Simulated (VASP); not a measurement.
Write the native input for VASP 6.6.1 that does the following.

```
Task                   : single point
Functional             : PBE
Potentials or basis    : VASP PAW PBE potentials, release 64 (Sn_d, H)
Cutoff                 : 520 eV
k mesh                 : 5 × 5 × 4
Occupations            : gaussian, width 0.15 eV
Spin                   : no spin polarisation
Dipole correction      : no
Further INCAR settings : ALGO = Normal; EDIFF = 1e-06; NBANDS = 15
```

The structure of SnH2 lies in POSCAR:

```
SnH2
1.0
    3.1988825112     -1.8221511148      0.0208473678
    3.1988825112      1.8221511148      0.0208473678
    0.0263931354      0.0000000000      3.1312092046
Sn H
1 2
Direct
    0.0000000000      0.0000000000      0.0000000000
    0.6636972228      0.6636972228      0.1993348010
    0.3363027772      0.3363027772      0.8006651990
```

One way to write it, as run:

INCAR

```
SYSTEM = SnH2
  PREC = Accurate
  ENCUT = 520
  EDIFF = 1E-6
  ISMEAR = 0
  SIGMA = 0.15
  LREAL = .FALSE.
  LASPH = .TRUE.
  NELM = 100
  ALGO = Normal
  ISIF = 2
  LWAVE = .FALSE.
  LCHARG = .TRUE.
  GGA = PE
  LELF = .TRUE.
  LVHAR = .TRUE.
  NBANDS = 15
```

KPOINTS

```
Automatic mesh
0
G
  5 5 4
  0 0 0
```

Potentials or basis: VASP PAW PBE potentials, release 64 (Sn_d, H).

The run is started by

```sh
$ cat potpaw_PBE.64/Sn_d/POTCAR potpaw_PBE.64/H/POTCAR > POTCAR
$ mpirun -np 1 vasp_std > vasp.out
```

Results of the run:

```
Pressure               : 0.2 GPa
Largest force          : 0.010 eV/Å
Band gap on the k mesh : zero (band 8 reaches 8.68 eV, above the bottom of band 9 at 3.98 eV)
```

Caveat: the k points lie up to 0.50 Å⁻¹ apart; spin-orbit coupling is left out, which moves the levels of the heavy elements.

Run time: 9.3 s on 1 thread of AMD EPYC 9R45 96-Core Processor (Zen 5) (shared host), peak memory 0.13 GiB.
